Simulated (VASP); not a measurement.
A run of VASP 6.6.1:

Contents of INCAR:

```
  PREC = Accurate
  ENCUT = 400
  EDIFF = 1E-6
  ISMEAR = -1
  SIGMA = 0.01
  LREAL = Auto
  LASPH = T
  NELM = 120
  ALGO = Normal
  ISIF = 2
  LWAVE = F
  LCHARG = T
  GGA = PE
  LELF = T
  LVHAR = T
  NELECT = 476.0
  NBANDS = 269
  GGA_COMPAT = F
```

Contents of KPOINTS:

```
Automatic mesh
0
Gamma
  1 1 1
  0.25 0.25 0.25
```

POSCAR

```
Zn26S27
1.0
    0.0000000000      8.1654911300      8.1654911300
    8.1654911300      0.0000000000      8.1654911300
    8.1654911300      8.1654911300      0.0000000000
Zn S
26 27
Direct
   -0.0016231724      0.0013689317     -0.0016654234
   -0.0019030699      0.0016115993      0.3345196825
   -0.0016289896      0.0093965567      0.6620206199
    0.0000736024      0.3318840174     -0.0001901906
   -0.0017464963      0.3291650137      0.3423612806
   -0.0015974544      0.3287958994      0.6617003085
    0.0001227115      0.6669290203     -0.0001172005
   -0.0017197373      0.6652857022      0.3342331106
   -0.0002027435      0.6669192843      0.6647777107
    0.3343840507      0.0016552587     -0.0015936580
    0.3340773943      0.0010707256      0.3337829846
    0.3342514806      0.0014417381      0.6637507057
    0.3430446443      0.3290524669     -0.0017538443
    0.3342797091      0.3310047071      0.3342640334
    0.3445822738      0.3293828206      0.6624695825
    0.3343179187      0.6654368872     -0.0017589879
    0.3340705974      0.6656354668      0.3346643155
    0.3427375593      0.6651184128      0.6622234246
    0.6623651185      0.0096948853     -0.0018783316
    0.6637027600      0.0013566851      0.3344102586
    0.6621737032      0.0115260060      0.6625905795
    0.6621203690      0.3289318373     -0.0016232949
    0.6622701457      0.3293684308      0.3447705662
    0.6645896632      0.6670336068      0.0001645951
    0.6621680085      0.6652556366      0.3425293048
    0.6619794099      0.6652039557      0.6619824716
    0.2498863776      0.2509649410      0.2495860895
    0.2502654118      0.2513085823      0.5840917495
    0.2501471703      0.2513566505      0.9164278524
    0.2499924337      0.5836741384      0.2499789624
    0.2499063397      0.5834637408      0.5842717755
    0.2502245079      0.5829915095      0.9160437359
    0.2499438757      0.9174394266      0.2501498645
    0.2499005838      0.9167057904      0.5837040203
    0.2501823794      0.9171873291      0.9164162793
    0.5842208906      0.2512759450      0.2501659077
    0.5869299744      0.2538167597      0.5870755872
    0.5849407493      0.2516538769      0.9111492967
    0.5838574097      0.5834731095      0.2501630909
    0.5846580964      0.5783002424      0.5844988898
    0.5840073701      0.5829001494      0.9158535452
    0.5840049207      0.9168146632      0.2496127872
    0.5841964585      0.9171111548      0.5841838444
    0.5841039350      0.9171123183      0.9165045165
    0.9162712788      0.2512793128      0.2498436368
    0.9117108673      0.2513572016      0.5842988406
    0.9161336264      0.2510161321      0.9155966103
    0.9160291624      0.5830395164      0.2498883371
    0.9159343120      0.5827487195      0.5837918901
    0.9163574341      0.5836085575      0.9163889080
    0.9165235600      0.9170303269      0.2499853306
    0.9162462344      0.9170030781      0.5841300204
    0.9162778308      0.9170214480      0.9159065120
```

Potentials or basis: VASP PAW PBE potentials, release 64 (Zn, S).

Launch:

```sh
$ cat potpaw_PBE.64/Zn/POTCAR potpaw_PBE.64/S/POTCAR > POTCAR
$ mpirun -np 1 vasp_std > vasp.out
```

Hardware: 1 thread of Intel(R) Xeon(R) 6975P-C (Granite Rapids) (shared host).

Q: How long does it take, and how much memory?

A: It took 29 min on 1 thread of Intel(R) Xeon(R) 6975P-C (Granite Rapids), on a shared host, peak memory 1.2 GiB. Counts: scf iterations 18, k points 4.
